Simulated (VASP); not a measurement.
A run of VASP 6.6.1:

The input POSCAR:

```
AlGaN2
1.0
    2.9225649673      0.0000000000      0.0000000000
    0.0000000000      2.9225649673      0.0000000000
    0.0000000000      0.0000000000      4.1372295462
Al N Ga
1 2 1
Direct
    0.0000000000      0.0000000000      0.0000000000
    0.0000000000      0.0000000000      0.5000000000
    0.5000000000      0.5000000000      0.0000000000
    0.5000000000      0.5000000000      0.5000000000
```

INCAR.step1

```
SYSTEM = AlGaN2
PREC = Accurate ; ENCUT = 520
ISMEAR = 0 ; SIGMA = 0.01
LREAL = .False. ; LASPH = .True.
NELM = 100 ; NBANDS = 21
GGA = PE ; ALGO = Normal
EDIFF = 1E-4 ; LWAVE = .True.
LCHARG = .False.
```

File INCAR.step2:

```
SYSTEM = AlGaN2
PREC = Accurate ; ENCUT = 520
EDIFF = 1E-7 ; ISMEAR = 0
SIGMA = 0.01 ; LREAL = .False.
LASPH = .True. ; NELM = 100
ALGO = Normal ; ISIF = 2
LWAVE = .False. ; LCHARG = .True.
METAGGA = R2SCAN ; LMIXTAU = .True.
LELF = .True. ; LVHAR = .True.
NBANDS = 21 ; ISTART = 1
```

File KPOINTS:

```
Automatic mesh
0
Gamma
  8 8 6
  0 0 0
```

Potentials or basis: VASP PAW PBE potentials, release 64 (Al, N, Ga_d).

Command:

```bash
$ cat potpaw_PBE.64/Al/POTCAR potpaw_PBE.64/N/POTCAR potpaw_PBE.64/Ga_d/POTCAR > POTCAR
$ cp INCAR.step1 INCAR
$ mpirun -np 1 vasp_std > vasp.out
$ cp INCAR.step2 INCAR
$ mpirun -np 1 vasp_std > vasp.out
```

Hardware: 1 thread of Intel(R) Xeon(R) 6975P-C (Granite Rapids), with other jobs on the host.

Estimate the wall time of this run.

Run time: 61 s on 1 thread of Intel(R) Xeon(R) 6975P-C (Granite Rapids), with other jobs on the host, peak memory 0.18 GiB. Counts: k points 60.
